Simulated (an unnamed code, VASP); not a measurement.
# Two plane-wave programs on ZnS3

```xyz
4
Lattice="4.8856 0.0000 0.0000 0.0000 4.8856 0.0000 0.0000 0.0000 2.6778" Properties=species:S:1:pos:R:3 pbc="T T T"
Zn    0.0000    0.0000    0.0000
S     2.4428    2.4428    0.0000
S     0.0000    2.4428    1.3389
S     2.4428    0.0000    1.3389
```

Change from the starting cell: species swapped into the Zr3Ag type (P4/mmm, No. 123).

Alike in both runs: functional PBE; k mesh 4 × 4 × 4; occupations gaussian, width 0.1 eV; no spin polarisation.

The unnamed code relaxed the structure, and its values are those at the end. VASP's run is a single point on that final structure, the one shown.

|  | VASP | unnamed code |
| --- | --- | --- |
| version | VASP 6.6.1 | unnamed code |
| potentials or method | VASP PAW PBE potentials, release 64 (Zn, S) | scalar-relativistic, plane waves, PAW |
| plane-wave cutoff (eV) | 520 | 420 |
| valence electrons in the cell | 30 | 30 |

```csv
,VASP,unnamed code,unnamed code less VASP
gap on the k mesh at the Fermi level (eV),none,none,-
pressure (GPa),0.0,0.0,+0.04
```

A gap of «none» marks a metal or a gap that the smearing closes.

The k mesh is coarse, so the values compare programs but aren't converged.

How long it took:

|  | unnamed code | VASP |
| --- | --- | --- |
| wall time | 52 s | not given |
| run on | 1 thread | 1 core |
| processor | Intel Xeon at 2.7 GHz | Intel Xeon 6975P-C (Granite Rapids) |
| launch command | `dft run input.yaml --threads 1 --pin off --max-ram 2560MiB --backend cpu --events-out ev --progress --plain --runs-dir out` | `mpirun -np 1 vasp_std > vasp.out` |

Each run was timed once on a host shared with other jobs, which can slow it. The unnamed code's time covers its whole relaxation, of 16 steps. The unnamed code was a development build. These times show the scale of the cost.
